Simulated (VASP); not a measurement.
Runs of VASP 6.6.1 on Tl. The structure is that of space group Pm-3m (No. 221), or close to it. The cells are those of the table. 

```csv
task,cell,gap on the mesh (eV),pressure (GPa)
single point,"a = 3.251 Å, 1 atom",none,0.0
single point,"a = 3.273 Å, 1 atom",none,(b)
single point,"a = 3.315 Å, 1 atom",none,(a)
electric field gradients,"a = 3.273 Å, 1 atom",none,-0.4
single point,"a = 3.229 Å, 1 atom",none,0.4
```

Alike in all rows: level PBE; potentials or basis VASP PAW PBE potentials, release 64 (Tl_d); no spin polarisation; k mesh 13 × 13 × 13; cutoff (eV) 520; smearing fermi-dirac 0.08 eV.

Question: Estimate the missing entries.

Answer: (a) -1.1; (b) -0.5.

Caveats: spin-orbit coupling is left out, which moves the levels of the heavy elements.

A k mesh can miss the band edges, and the runs leave out spin-orbit coupling on Tl.

A gap of «none» marks levels without a gap at the run's occupations.

Cost: 5 timed runs behind this took 16 to 43 s of wall time each (median 18 s), on one MPI rank of Intel Xeon Platinum 8175M (Skylake/Cascade Lake). Launch command: `mpirun -np 1 vasp_std > vasp.out`. The hosts were shared with other jobs, which can slow a run.
